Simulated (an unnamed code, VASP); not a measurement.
## Two plane-wave programs on RuS

```
Ru S
1.0
     0.00000    2.43221    2.43221
     2.43221    0.00000    2.43221
     2.43221    2.43221    0.00000
Ru S
1 1
Cartesian
  2.4322 2.4322 2.4322
  0.0000 0.0000 0.0000
```

Alike in both runs: task single point; functional r2SCAN; k mesh 12 × 12 × 12; occupations gaussian, width 0.05 eV; no spin polarisation.

|  | VASP | unnamed code |
| --- | --- | --- |
| version | VASP 6.6.1 | unnamed code |
| potentials or method | VASP PAW PBE potentials, release 64 (Ru_pv, S) | scalar-relativistic, plane waves, PAW |
| plane-wave cutoff (eV) | 520 | 500 |
| valence electrons in the cell | 20 | 22 |

The unnamed code gave:

```
gap on the k mesh at the Fermi level (eV) : none
pressure (GPa)                            : 3.8
```

**Question.** What did VASP give for the same quantities?

**Answer.** gap on the k mesh at the Fermi level (eV): none; pressure (GPa): 4.0.

VASP's potentials were made for PBE, not for r2SCAN. A gap of «none» marks a metal or a gap that the smearing closes. VASP's potentials hold 20 valence electrons a cell and the unnamed code's 22, so a difference there can come from the potentials and not from the codes.

Run times:

- unnamed code: 2.3 s of wall time on 2 threads of an Arm Neoverse V2, started by `dft run input.yaml --threads 2 --pin off --max-ram 2662MiB --backend cpu --events-out ev --progress --plain --runs-dir out`.

Each time is that of a single run on a shared host, so it is rough. A time includes anything else that the run computed. The unnamed code was a development build. These times show the scale of the cost.
